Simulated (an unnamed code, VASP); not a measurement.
**BN in VASP and in the unnamed code**

```
CELL_PARAMETERS angstrom
2.76207 0.00000 0.00000
-1.38104 2.15498 0.00000
0.00000 0.00000 6.01917
ATOMIC_POSITIONS crystal
B 0.35553 0.71105 0.25000
B 0.64447 0.28895 0.75000
N 0.30733 0.61466 0.75000
N 0.69267 0.38534 0.25000
```

Change from the starting cell: normal strain along x +0.1100, normal strain along z -0.0733.

Alike in both runs: functional LDA; k mesh 12 × 12 × 4; occupations gaussian, width 0.05 eV; no spin polarisation.

The unnamed code relaxed the structure, and its values are those at the end. VASP's run is a single point on that final structure, the one shown.

|  | VASP | unnamed code |
| --- | --- | --- |
| version | VASP 6.6.1 | unnamed code |
| potentials or method | VASP PAW LDA potentials, release 64 (B, N), cutoff 520 eV | scalar-relativistic, plane waves, PAW |
| valence electrons in the cell | 16 | 16 |

```csv
,VASP,unnamed code,unnamed code less VASP
gap on the k mesh at the Fermi level (eV),3.32,3.33,+0.009
least direct gap on the mesh (eV),3.32,3.33,+0.009
pressure (GPa),-31.0,-31.5,-0.45
rms of the force components (eV/Å),0.010,0.001,-0.0090
```

LDA's correlation is that of Perdew and Zunger in VASP and of Perdew and Wang (1992) in the unnamed code. Both programs put the cell under strong tension, so it lies far from rest at this level. The unnamed code's warnings: stress scf threshold loose.

Noted on VASP's run: the cell as given lies far from equilibrium.

How long it took:

|  | VASP | unnamed code |
| --- | --- | --- |
| wall time | not given | 9.8 s |
| run on | 1 core | 1 thread |
| processor | Intel Xeon Platinum 8559C (Emerald Rapids) | Intel Xeon 6975P-C (Granite Rapids) |
| launch command | `mpirun -np 1 vasp_std > vasp.out` | `dft run input.yaml --threads 1 --pin off --max-ram 2048MiB --backend cpu --events-out ev --progress --plain --runs-dir out` |

Each time is that of a single run on a shared host, so it is rough. The unnamed code's time covers its whole relaxation, of 5 steps. The unnamed code was a development build. These times show the scale of the cost.
